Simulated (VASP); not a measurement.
Wanted: the native input for a VASP 6.6.1 run.

- Task: single point
- Functional: PBE
- Potentials or basis: VASP PAW PBE potentials, release 64 (Sb)
- Cutoff: 400 eV
- k mesh: 12 × 12 × 1
- Occupations: gaussian, width 0.03 eV
- Spin: no spin polarisation
- Dipole correction: yes
- Further INCAR settings: ALGO = Normal; EDIFF = 1e-06; NBANDS = 12; NELMDL = -8

The structure of Sb lies in POSCAR:

```
Sb
1.0
    4.1204333443      0.0000000000      0.0000000000
   -2.0602166722      3.5683999508      0.0000000000
    0.0000000000      0.0000000000     27.1000000030
Sb
2
Direct
    0.3333333333      0.6666666667      0.2585945616
    0.6666666667      0.3333333333      0.3188962132
```

One way to write it, as run:

INCAR

```
SYSTEM = Sb
PREC = Accurate
ENCUT = 400
EDIFF = 1E-6
ISMEAR = 0
SIGMA = 0.03
LREAL = .FALSE.
LASPH = .TRUE.
NELM = 120
ALGO = Normal
ISIF = 2
LWAVE = .FALSE.
LCHARG = .FALSE.
LDIPOL = .TRUE.
IDIPOL = 3
DIPOL = 0.5 0.5 0.289
GGA = PE
NBANDS = 12
GGA_COMPAT = .FALSE.
NELMDL = -8
```

KPOINTS

```
Automatic mesh
0
G
  12 12 1
  0 0 0
```

Potentials or basis: VASP PAW PBE potentials, release 64 (Sb).

Run with:

```console
$ cat potpaw_PBE.64/Sb/POTCAR > POTCAR
$ mpirun -np 1 vasp_std > vasp.out
```

Results of the run:

```
Largest force          : 0.089 eV/Å
Band gap on the k mesh : 1.31 eV (least direct gap 1.56 eV)
```

Caveat: spin-orbit coupling is left out, which moves the levels of the heavy elements.

It took 100 s on 1 thread of Intel Xeon 8481C, on a shared host, peak memory 0.35 GiB.
